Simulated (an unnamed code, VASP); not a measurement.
# Pb in VASP and in the unnamed code

The input INCAR:

```
SYSTEM = Pb
ALGO = Fast ; EDIFF = 1E-6
ENCUT = 520 ; GGA = PE
ISIF = 2 ; ISMEAR = 0
LASPH = .TRUE. ; LCHARG = .FALSE.
LREAL = .FALSE. ; LWAVE = .FALSE.
NBANDS = 36 ; NELM = 100
PREC = Accurate ; SIGMA = 0.1
```

Contents of KPOINTS:

```
k-points
0
G
  15 15 4
  0 0 0
```

POSCAR

```
Pb
1.0
    3.6797906892      0.0000000000      0.0000000000
   -1.8398953445      3.1867922175      0.0000000000
    0.0000000000      0.0000000000     11.6573247195
Pb
4
Direct
    0.0000000000      0.0000000000      0.0000000000
    0.3333333300      0.6666666700      0.2500000000
    0.0000000000      0.0000000000      0.5000000000
    0.6666666700      0.3333333300      0.7500000000
```

Input for the unnamed code:

```yaml
crystal:
  lattice:
    - [3.6797906892, 0.0, 0.0]
    - [-1.8398953445, 3.1867922175, 0.0]
    - [0.0, 0.0, 11.6573247195]
  atoms:
    - { symbol: Pb, position: [0.0, 0.0, 0.0] }
    - { symbol: Pb, position: [0.33333333, 0.66666667, 0.25] }
    - { symbol: Pb, position: [0.0, 0.0, 0.5] }
    - { symbol: Pb, position: [0.66666667, 0.33333333, 0.75] }
basis:
  ecutwfc: 420
kpoints:
  mp_grid: { grid: [15, 15, 4] }
hamiltonian:
  xc: pbe
scf:
  occupations: { method: gaussian, width: 0.1 }
output:
  forces: true
  stress: true
  eigenvalues: true
  populations: true
  write_density: true
  write_potential: true
  elf: true
  volumetric_format: npy
```

Alike in both runs: task single point; functional PBE; k mesh 15 × 15 × 4; occupations gaussian, width 0.1 eV; no spin polarisation.

```csv
,VASP,unnamed code
version,VASP 6.6.1,unnamed code
potentials or method,"VASP PAW PBE potentials, release 64 (Pb_d)","scalar-relativistic, plane waves, PAW"
plane-wave cutoff (eV),520,420
valence electrons in the cell,56,56
```

|  | VASP | unnamed code | unnamed code less VASP |
| --- | --- | --- | --- |
| gap on the k mesh at the Fermi level (eV) | none | none | - |
| pressure (GPa) | -2.3 | -2.2 | +0.02 |
| traceless stress, the component that is largest in VASP (GPa) | 0.77 | 0.77 | +0.004 |

A gap of «none» marks a metal or a gap that the smearing closes.

Spin-orbit coupling is off throughout.

Time and hardware:

- unnamed code: 40 s of wall time on 1 thread (processor not recorded), started by `dft run input.yaml --threads 1 --pin off --max-ram 1331MiB --backend cpu --events-out ev --progress --plain --runs-dir out`.

Each time is that of a single run on a shared host, so it is rough. A run may also have computed things that aren't shown. The unnamed code was a development build.
